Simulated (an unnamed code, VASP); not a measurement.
**Two plane-wave programs on In2Sb**

```
In Sb
1.0
     0.00000    3.46835    3.46835
     3.46835    0.00000    3.46835
     3.46835    3.46835    0.00000
In Sb
2 1
Direct
  0.25000 0.25000 0.25000
  0.75000 0.75000 0.75000
  0.00000 0.00000 0.00000
```

Alike in both runs: task relaxation of cell and atoms; functional r2SCAN; k mesh 4 × 4 × 4; occupations gaussian, width 0.1 eV; no spin polarisation.

|  | VASP | unnamed code |
| --- | --- | --- |
| version | VASP 6.6.1 | unnamed code |
| potentials or method | VASP PAW PBE potentials, release 64 (In_d, Sb), cutoff 600 eV | scalar-relativistic, plane waves, PAW |
| valence electrons in the cell | 31 | 41 |

|  | VASP | unnamed code | unnamed code less VASP |
| --- | --- | --- | --- |
| gap on the k mesh at the Fermi level, each at its own relaxed structure (eV) | none | none | - |
| relaxed volume (Å³/atom) | 33.51 | 33.57 | +0.060 |
| relaxed cell length with the largest relative difference (Å) | 5.219 | 5.222 | +0.0031 |

VASP's potentials were made for PBE, not for r2SCAN. A gap of «none» marks a metal or a gap that the smearing closes. VASP's potentials hold 31 valence electrons a cell and the unnamed code's 41, so a difference there can come from the potentials and not from the codes.

The k mesh is coarse, so the values compare programs but aren't converged. Neither program's run includes spin-orbit coupling. Noted on VASP's run: the volume moved by over 15 %.

Cost of the runs:

|  | VASP | unnamed code |
| --- | --- | --- |
| wall time | not given | 23 s |
| run on | 1 core | 1 thread |
| processor | Intel Xeon 6975P-C (Granite Rapids) | Intel Xeon Platinum 8375C (Ice Lake) |
| launch command | `mpirun -np 1 vasp_std > vasp.out` | `dft run input.yaml --threads 1 --pin off --max-ram 2560MiB --backend cpu --events-out ev --progress --plain --runs-dir out` |

Each time is that of a single run on a shared host, so it is rough. The unnamed code's time covers its whole relaxation, of 6 steps. The unnamed code was a development build.
